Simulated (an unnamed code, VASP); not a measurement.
# One calculation of YGe2S3, two programs

File INCAR:

```
SYSTEM = YGe2S3
  PREC = Accurate
  ENCUT = 600
  EDIFF = 1E-7
  ISMEAR = 0
  SIGMA = 0.1
  LREAL = .FALSE.
  LASPH = .TRUE.
  NELM = 100
  ALGO = Normal
  ISIF = 3
  LWAVE = .FALSE.
  LCHARG = .FALSE.
  GGA = PE
  IBRION = 2
  NSW = 90
  EDIFFG = -0.04
```

KPOINTS

```
regular mesh
0
G
  3 3 4
  0 0 0
```

Contents of POSCAR:

```
YGe2S3
1.0
    5.8809153500      0.0000000000      0.0000000000
   -2.9404576700      5.0930220900      0.0000000000
    0.0000000000      0.0000000000      4.1305758800
Y Ge S
1 2 3
Direct
    0.0000000000      0.0000000000      0.8888130200
    0.6666666700      0.3333333300      0.9631379800
    0.3333333300      0.6666666700      0.9631379800
    0.5000000000      0.5000000000      0.4595159900
    0.5000000000      0.0000000000      0.4595159900
    0.0000000000      0.5000000000      0.4595159900
```

Input for the unnamed code:

```yaml
crystal:
  lattice:
    - [5.88091535, 0.0, 0.0]
    - [-2.94045767, 5.09302209, 0.0]
    - [0.0, 0.0, 4.13057588]
  atoms:
    - { symbol: "Y", position: [0.0, 0.0, 0.88881302] }
    - { symbol: Ge, position: [0.66666667, 0.33333333, 0.96313798] }
    - { symbol: Ge, position: [0.33333333, 0.66666667, 0.96313798] }
    - { symbol: S, position: [0.5, 0.5, 0.45951599] }
    - { symbol: S, position: [0.5, 0.0, 0.45951599] }
    - { symbol: S, position: [0.0, 0.5, 0.45951599] }
basis:
  ecutwfc: 420
kpoints:
  mp_grid: { grid: [3, 3, 4] }
hamiltonian:
  xc: pbe
scf:
  occupations: { method: gaussian, width: 0.1 }
  lower_state_search: "off"
output:
  forces: true
  stress: true
  eigenvalues: true
relax:
  adjacent_minimum: "off"
  f_tol: 0.04
  max_steps: 70
  cell: { stress_tol: 0.4 }
```

Change from the starting cell: species swapped into the ErCo3Ge2 type (P6mm, No. 183).

Alike in both runs: task relaxation of cell and atoms; functional PBE; k mesh 3 × 3 × 4; occupations gaussian, width 0.1 eV; no spin polarisation.

|  | VASP | unnamed code |
| --- | --- | --- |
| version | VASP 6.6.1 | unnamed code |
| potentials or method | VASP PAW PBE potentials, release 64 (Y_sv, Ge_d, S), cutoff 600 eV | scalar-relativistic, plane waves, PAW |
| valence electrons in the cell | 57 | 57 |

```tsv
	VASP	unnamed code	unnamed code less VASP
gap on the k mesh at the Fermi level, each at its own relaxed structure (eV)	none	none	-
relaxed volume (Å³/atom)	25.31	25.19	-0.120
relaxed length of the cell vector where the two differ most in proportion (Å)	4.348	4.320	-0.0282
```

A gap of «none» marks a metal or a gap that the smearing closes.

The k mesh is coarse, so the values compare programs but aren't converged. Noted on VASP's run: the volume moved by over 15 %.

Run times:

- unnamed code: 86 s of wall time on 1 thread of an Intel Xeon Platinum 8375C (Ice Lake), started by `dft run input.yaml --threads 1 --pin off --max-ram 2048MiB --backend cpu --events-out ev --progress --plain --runs-dir out`.

Each time is that of a single run on a shared host, so it is rough. The unnamed code's time covers its whole relaxation, of 15 steps. The unnamed code was a development build.
